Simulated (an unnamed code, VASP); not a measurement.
## Ag: VASP beside the unnamed code

```xyz
1
Lattice="-1.7384 1.7384 1.6970 1.7384 -1.7384 1.6970 1.7384 1.7384 -1.6970" Properties=species:S:1:pos:R:3 pbc="T T T"
Ag    0.0000    0.0000    0.0000
```

Change from the starting cell: strain +0.050 along x and y, +0.025 along z, atoms carried along.

Alike in both runs: task single point; functional PBEsol; k mesh 20 × 20 × 20; occupations gaussian, width 0.15 eV; no spin polarisation.

|  | VASP | unnamed code |
| --- | --- | --- |
| version | VASP 6.6.1 | unnamed code |
| potentials or method | VASP PAW PBE potentials, release 64 (Ag) | scalar-relativistic, plane waves, PAW |
| plane-wave cutoff (eV) | 520 | 420 |
| valence electrons in the cell | 11 | 19 |

The unnamed code gave:

```
gap on the k mesh at the Fermi level (eV)                     : none
pressure (GPa)                                                : -13.0
traceless stress, the component that is largest in VASP (GPa) : -0.23
```

Estimate VASP's values.

gap on the k mesh at the Fermi level (eV): none; pressure (GPa): -13.1; traceless stress, the component that is largest in VASP (GPa): -0.23.

VASP's potentials were made for PBE, not for PBEsol. A gap of «none» marks a metal or a gap that the smearing closes. VASP's potentials hold 11 valence electrons a cell and the unnamed code's 19, so a difference there can come from the potentials and not from the codes.

Cost of the runs:

|  | VASP | unnamed code |
| --- | --- | --- |
| wall time | not given | 18 s |
| run on | 1 core | 1 thread |
| processor | Intel Xeon 6975P-C (Granite Rapids) | Intel Xeon at 2.5 GHz (Skylake/Cascade Lake) |
| launch command | `mpirun -np 1 vasp_std > vasp.out` | `dft run input.yaml --threads 1 --pin off --max-ram 2560MiB --backend cpu --events-out ev --progress --plain --runs-dir out` |

Each time is that of a single run on a host shared with other jobs, which can slow it. A time includes anything else that the run computed. The unnamed code was a development build.
